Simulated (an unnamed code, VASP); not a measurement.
One calculation of MnTlF3, two programs

```
CELL_PARAMETERS angstrom
4.28323 0.00000 0.00000
0.00000 4.28323 0.00000
0.00000 0.00000 4.28323
ATOMIC_POSITIONS crystal
Mn 0.00000 0.00000 0.00000
F 0.50000 0.00000 0.00000
F 0.00000 0.50000 0.00000
F 0.00000 0.00000 0.50000
Tl 0.50000 0.50000 0.50000
```

Alike in both runs: task single point; functional LDA; k mesh 6 × 6 × 6; collinear spin.

```csv
,VASP,unnamed code
version,VASP 6.6.1,unnamed code
potentials or method,"VASP PAW LDA potentials, release 64 (Mn_sv, F, Tl_d)",PAW plane waves
plane-wave cutoff (eV),700,420
occupations,"fermi-dirac, width 0.1 eV",fermi-dirac
valence electrons in the cell,49,49
```

The unnamed code gave:

```
pressure (GPa)                                                : -6.9
net moment per atom (μB)                                      : 1.00
size of the moment on the site where the two differ most (μB) : 4.18
```

Task: Estimate VASP's values.

Result: Pressure (GPa): -7.3; net moment per atom (μB): 1.00; size of the moment on the site where the two differ most (μB): 4.35.

LDA's correlation is that of Perdew and Zunger in VASP and of Perdew and Wang (1992) in the unnamed code. Site moments also hang on the region over which each program counts them. The unnamed code's warnings: stability check not made.

Spin-orbit coupling is off throughout.
